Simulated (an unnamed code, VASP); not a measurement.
**Two plane-wave programs on Ge**

File INCAR:

```
ALGO = Normal
DIPOL = 0.5 0.5 0.500
EDIFF = 1E-6
ENCUT = 520
GGA = PE
IDIPOL = 3
ISIF = 2
ISMEAR = -1
LASPH = True
LCHARG = False
LDIPOL = True
LREAL = False
LWAVE = False
NBANDS = 66
NELM = 60
PREC = Accurate
SIGMA = 0.3
```

Contents of KPOINTS:

```
k-points
0
Gamma
  9 9 1
```

POSCAR

```
Ge
1.0
    4.0736913413      0.0000000000      0.0000000000
   -2.0368456706      3.5279201887      0.0000000000
    0.0000000000      0.0000000000     25.8100039188
Ge
8
Direct
    0.3333333333      0.6666666667      0.2905850004
    0.0000000000      0.0000000000      0.3228026927
    0.0000000000      0.0000000000      0.4194557694
    0.6666666667      0.3333333333      0.4516734616
    0.6666666667      0.3333333333      0.5483265384
    0.3333333333      0.6666666667      0.5805442306
    0.3333333333      0.6666666667      0.6771973073
    0.0000000000      0.0000000000      0.7094149996
```

Input for the unnamed code:

```yaml
crystal:
  lattice:
    - [4.0736913413, 0.0, 0.0]
    - [-2.0368456706, 3.5279201887, 0.0]
    - [0.0, 0.0, 25.8100039188]
  atoms:
    - { symbol: Ge, position: [0.3333333333, 0.6666666667, 0.2905850004] }
    - { symbol: Ge, position: [0.0, 0.0, 0.3228026927] }
    - { symbol: Ge, position: [0.0, 0.0, 0.4194557694] }
    - { symbol: Ge, position: [0.6666666667, 0.3333333333, 0.4516734616] }
    - { symbol: Ge, position: [0.6666666667, 0.3333333333, 0.5483265384] }
    - { symbol: Ge, position: [0.3333333333, 0.6666666667, 0.5805442306] }
    - { symbol: Ge, position: [0.3333333333, 0.6666666667, 0.6771973073] }
    - { symbol: Ge, position: [0.0, 0.0, 0.7094149996] }
basis:
  ecutwfc: 420
kpoints:
  mp_grid: { grid: [9, 9, 1] }
hamiltonian:
  xc: pbe
scf:
  occupations: { method: fermi_dirac, width: 0.3 }
output:
  forces: true
  stress: true
  eigenvalues: true
efield:
  axis: 3
  dipole_correction: true
  ramp_width: 0.04
```

Alike in both runs: task single point; functional PBE; k mesh 9 × 9 × 1; occupations fermi-dirac, width 0.3 eV; no spin polarisation.

```csv
,VASP,unnamed code
version,VASP 6.6.1,unnamed code
potentials or method,"VASP PAW PBE potentials, release 64 (Ge_d)","scalar-relativistic, plane waves, PAW"
plane-wave cutoff (eV),520,420
valence electrons in the cell,112,112
```

|  | VASP | unnamed code | unnamed code less VASP |
| --- | --- | --- | --- |
| gap on the k mesh at the Fermi level (eV) | none | none | - |
| rms of the force components (eV/Å) | 0.059 | 0.059 | -0.0005 |

Atom by atom the forces differ by 0.001 eV/Å (rms over components). A gap of «none» marks a metal or a gap that the smearing closes. With one functional, cell and mesh, what is left measures potentials, basis and numerics.

Time and hardware:

- unnamed code: 41 s of wall time on 1 thread of an Arm Neoverse V1, started by `dft run input.yaml --threads 1 --pin off --max-ram 2560MiB --backend cpu --events-out ev --progress --plain --runs-dir out`.

Each run was timed once on a host shared with other jobs, which can slow it. A run may also have computed things that aren't shown. The unnamed code was a development build. These times show the scale of the cost.
